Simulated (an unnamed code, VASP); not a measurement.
**Ge: VASP beside the unnamed code**

```
Ge
1.0
     0.00000    2.80992    2.80992
     2.80992    0.00000    2.80992
     2.80992    2.80992    0.00000
Ge
2
Direct
  0.75000 0.75000 0.75000
  0.50000 0.50000 0.50000
```

Alike in both runs: task single point; functional r2SCAN0; k mesh 4 × 4 × 4; occupations fermi-dirac, width 0.05 eV; no spin polarisation.

```csv
,VASP,unnamed code
version,VASP 6.6.1,unnamed code
potentials or method,"VASP PAW PBE potentials, release 64 (Ge_d)",unnamed-code PAW
plane-wave cutoff (eV),520,500
valence electrons in the cell,28,28
```

```csv
,VASP,unnamed code,unnamed code less VASP
gap on the k mesh at the Fermi level (eV),1.78,1.73,-0.048
least direct gap on the mesh (eV),2.04,2.00,-0.040
pressure (GPa),0.9,0.9,+0.02
```

VASP's potentials were made for PBE, not for r2SCAN0.

The k mesh is coarse, so the values compare programs but aren't converged.

How long it took:

- unnamed code: 7 s of wall time on 2 threads of an Intel Xeon Platinum 8581C (Emerald Rapids), started by `dft run input.yaml --threads 2 --pin off --max-ram 5632MiB --backend cpu --events-out ev --progress --plain --runs-dir out`.

Each run was timed once on a shared host, so it is rough. A time includes anything else that the run computed. The unnamed code was a development build. These times show the scale of the cost.
